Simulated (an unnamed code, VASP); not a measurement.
# Se: VASP beside the unnamed code

File INCAR:

```
ALGO = Normal
EDIFF = 1E-7
ENCUT = 520
GGA = PE
ISIF = 2
ISMEAR = -1
LASPH = T
LCHARG = F
LREAL = F
LWAVE = F
NBANDS = 13
NELM = 100
PREC = Accurate
SIGMA = 0.1
```

KPOINTS

```
k-points
0
Gamma
  10 10 10
```

Contents of POSCAR:

```
Se
1.0
    0.0000000000      3.2087232897      3.2087232897
    3.2087232897      0.0000000000      3.2087232897
    3.2087232897      3.2087232897      0.0000000000
Se
2
Direct
    0.1250000000      0.1250000000      0.1250000000
    0.8750000000      0.8750000000      0.8750000000
```

Input for the unnamed code:

```yaml
crystal:
  lattice:
    - [0.0, 3.2087232897, 3.2087232897]
    - [3.2087232897, 0.0, 3.2087232897]
    - [3.2087232897, 3.2087232897, 0.0]
  atoms:
    - { symbol: Se, position: [0.125, 0.125, 0.125] }
    - { symbol: Se, position: [0.875, 0.875, 0.875] }
hamiltonian:
  xc: pbe
  pseudopotentials:
    kind: paw
    paw:
      Se: "pseudopotentials/Se.paw"
basis:
  ecutwfc: 420
  fft_grid_basis: typed
kpoints:
  mp_grid: { grid: [10, 10, 10], shift: [0, 0, 0] }
magnetization:
  spin_polarized: false
scf:
  occupations: { method: fermi_dirac, width: 0.1 }
  lower_state_search: "off"
output:
  stress: true
```

Alike in both runs: task single point; functional PBE; k mesh 10 × 10 × 10; occupations fermi-dirac, width 0.1 eV; no spin polarisation.

|  | VASP | unnamed code |
| --- | --- | --- |
| version | VASP 6.6.1 | unnamed code |
| potentials or method | VASP PAW PBE potentials, release 64 (Se) | plane waves (420 eV) with PAW, scalar-relativistic |
| plane-wave cutoff (eV) | 520 | 420 |
| valence electrons in the cell | 12 | 32 |

```csv
,VASP,unnamed code,unnamed code less VASP
pressure (GPa),-1.4,-1.4,-0.01
```

VASP's potentials hold 12 valence electrons a cell and the unnamed code's 32, so a difference there can come from the potentials and not from the codes.

Run times:

- unnamed code: 4.3 s of wall time on 1 thread of an Intel Xeon Platinum 8259CL (Skylake/Cascade Lake), started by `dft run input.yaml --threads 1 --pin off --max-ram 3584MiB --backend cpu --events-out ev --progress --plain --runs-dir out`.

Each time is that of a single run on a host shared with other jobs, which can slow it. A run may also have computed things that aren't shown. The unnamed code was a development build. These times show the scale of the cost.
